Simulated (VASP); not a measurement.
Set up this calculation in VASP 6.6.1, as the native input.

| Quantity | Value |
| --- | --- |
| Task | single point |
| Functional | LDA |
| Potentials or basis | VASP PAW LDA potentials, release 64 (Hf_pv, S) |
| Cutoff | 520 eV |
| k mesh | 12 × 12 × 4 |
| Occupations | fermi-dirac, width 0.15 eV |
| Spin | no spin polarisation |
| Dipole correction | no |
| Further INCAR settings | ALGO = Fast; EDIFF = 1e-07; NBANDS = 35 |

The structure of Hf2S lies in POSCAR:

```
Hf2S
1.0
    3.3128240110      0.0000000000      0.0000000000
   -1.6564120055      2.8689897518      0.0000000000
    0.0000000000      0.0000000000     11.6063226704
Hf S
4 2
Direct
    0.6666666667      0.3333333333      0.8988303870
    0.3333333333      0.6666666667      0.3988303870
    0.6666666667      0.3333333333      0.6011696130
    0.3333333333      0.6666666667      0.1011696130
    0.0000000000      0.0000000000      0.7500000000
    0.0000000000      0.0000000000      0.2500000000
```

These files were run (other wordings do the same):

INCAR

```
PREC = Accurate ; ENCUT = 520
EDIFF = 1E-7 ; ISMEAR = -1
SIGMA = 0.15 ; LREAL = False
LASPH = True ; NELM = 100
ALGO = Fast ; ISIF = 2
LWAVE = False ; LCHARG = False
GGA = CA ; NBANDS = 35
```

KPOINTS

```
Automatic mesh
0
Gamma
  12 12 4
```

Potentials or basis: VASP PAW LDA potentials, release 64 (Hf_pv, S).

Command:

```sh
$ cat potpaw_LDA.64/Hf_pv/POTCAR potpaw_LDA.64/S/POTCAR > POTCAR
$ mpirun -np 1 vasp_std > vasp.out
```

It gave:

```yaml
Pressure: 0.0 GPa
Largest_force: 0.033 eV/Å
Band_gap_on_the_k_mesh: zero (bands 26 and 27 overlap by 0.99 eV)
```

Caveat: spin-orbit coupling is left out, which moves the levels of the heavy elements.

Wall time 7.5 min on 1 thread of Oxide Virtual Turin-like Processor, with other jobs on the host, peak memory 0.28 GiB.
